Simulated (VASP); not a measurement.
Here is a VASP 6.6.1 calculation.

The input INCAR:

```
PREC = Accurate
ENCUT = 500
EDIFF = 1E-7
ISMEAR = 0
SIGMA = 0.1
LREAL = False
LASPH = True
NELM = 120
ALGO = Normal
ISIF = 3
LWAVE = False
LCHARG = False
IBRION = 2
NSW = 80
EDIFFG = -0.02
GGA_COMPAT = False
NELMIN = 4
```

The input KPOINTS:

```
Automatic mesh
0
Gamma
  7 7 7
```

Contents of POSCAR:

```
Na
1.0
   -2.1410000000      2.1410000000      2.1410000000
    2.1410000000     -2.1410000000      2.1410000000
    2.1410000000      2.1410000000     -2.1410000000
Na
1
Direct
    0.0000000000      0.0000000000      0.0000000000
```

Potentials or basis: VASP PAW LDA potentials, release 64 (Na_pv).

Launch:

```bash
$ cat potpaw_LDA.64/Na_pv/POTCAR > POTCAR
$ mpirun -np 1 vasp_std > vasp.out
```

**Question.** What does it give for the space group after relaxing (to 0.1 Å)?

**Answer.** Im-3m (No. 229).

**Question.** Predict the relaxed cell.

**Answer.** a = 3.508 Å, b = 3.508 Å, c = 3.508 Å, α = 109.47°, β = 109.47°, γ = 109.47°.

Final structure:
```
CELL_PARAMETERS angstrom
-2.02512 2.02512 2.02512
2.02512 -2.02512 2.02512
2.02512 2.02512 -2.02512
ATOMIC_POSITIONS crystal
Na 0.00000 0.00000 0.00000
```

 Zero-point motion and thermal expansion aren't in these numbers.

Cost: the LDA cell relaxation behind this took 11 s of wall time on one MPI rank of Intel Xeon 8259CL. The host was shared with other jobs, which can slow a run.
